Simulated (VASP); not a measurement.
As:

```
As
1.0
     1.88080    1.08588    3.51406
    -1.88080    1.08588    3.51406
     0.00000   -2.17176    3.51406
As
2
Direct
  0.22600 0.22600 0.22600
  0.77400 0.77400 0.77400
```

Base run:

```yaml
Program: VASP 6.6.1
Functional: r2SCAN-based global hybrid with 25 % exact exchange
Potentials_or_basis: VASP PAW PBE potentials, release 64 (As)
Cutoff: 520 eV
k_mesh: 5 × 5 × 5
Occupations: fermi-dirac, width 0.05 eV
Spin: no spin polarisation
```

Its results: pressure -0.7 GPa; largest force 0.216 eV/Å.

**Question.** After a change of settings the same cell gave: pressure -1.7 GPa; largest force 0.068 eV/Å. Which change was it?
A. functional from r2SCAN-based global hybrid with 25 % exact exchange to r2SCAN0; further incar settings from ALGO = Normal; EDIFF = 1e-07; NBANDS = 12 to ALGO = Normal; EDIFF = 1e-06; NBANDS = 12
B. functional from r2SCAN-based global hybrid with 25 % exact exchange to r2SCAN; further incar settings from ALGO = Normal; EDIFF = 1e-07; NBANDS = 12 to ALGO = Normal; EDIFF = 1e-06; NBANDS = 12
C. functional from r2SCAN-based global hybrid with 25 % exact exchange to PBEsol-based screened hybrid with 25 % exact exchange

**Answer.** C.

Caveats: the PAW data sets were made with another functional, which shifts forces and pressure a little.

Time and hardware: 6 timed runs behind this (inputs of 2 atoms) took 28 s to 19 min of wall time each (median 13 min), on one MPI rank of Intel Xeon 6975P-C (Granite Rapids) or Intel Xeon Platinum 8259CL (Skylake/Cascade Lake). Of these: r2SCAN single point, 28 s; r2SCAN0 single point, 16 min. Each time covers all that its run computed. The hosts were shared with other jobs, which can slow a run.
